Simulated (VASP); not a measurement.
Sc, 2 atoms in the cell. It takes space group P6_3/mmc (No. 194, hexagonal). Conventional cell: a = 3.230 Å, b = 3.230 Å, c = 4.986 Å, α = 90.00°, β = 90.00°, γ = 120.00°. Within 4.1 Å of Sc (site symmetry -6m2) lie 12 Sc at 3.11 to 3.23 Å. 

- Program: VASP 6.6.1
- Task: relaxation of cell and atoms
- Functional: LDA
- Potentials or basis: VASP PAW LDA potentials, release 64 (Sc_sv)
- Cutoff: 600 eV
- k mesh: 12 × 12 × 8
- Occupations: fermi-dirac, width 0.15 eV
- Spin: no spin polarisation
- Dipole correction: no
- Further INCAR settings: ALGO = Fast; EDIFF = 1e-06; IBRION = 2; EDIFFG = -0.001; NSW = 80; ISIF = 3

Potentials or basis: VASP PAW LDA potentials, release 64 (Sc_sv).

Run with:

```sh
$ cat potpaw_LDA.64/Sc_sv/POTCAR > POTCAR
$ mpirun -np 1 vasp_std > vasp.out
```

Hardware: 1 thread of Intel(R) Xeon(R) Platinum 8259CL CPU @ 2.50GHz (Skylake/Cascade Lake) (shared host).

Question: Estimate the wall time of this run.

Answer: It took 15 min on 1 thread of Intel(R) Xeon(R) Platinum 8259CL CPU @ 2.50GHz (Skylake/Cascade Lake), on a shared host, peak memory 0.21 GiB. Counts: scf iterations 135, k points 95, ion steps 42.
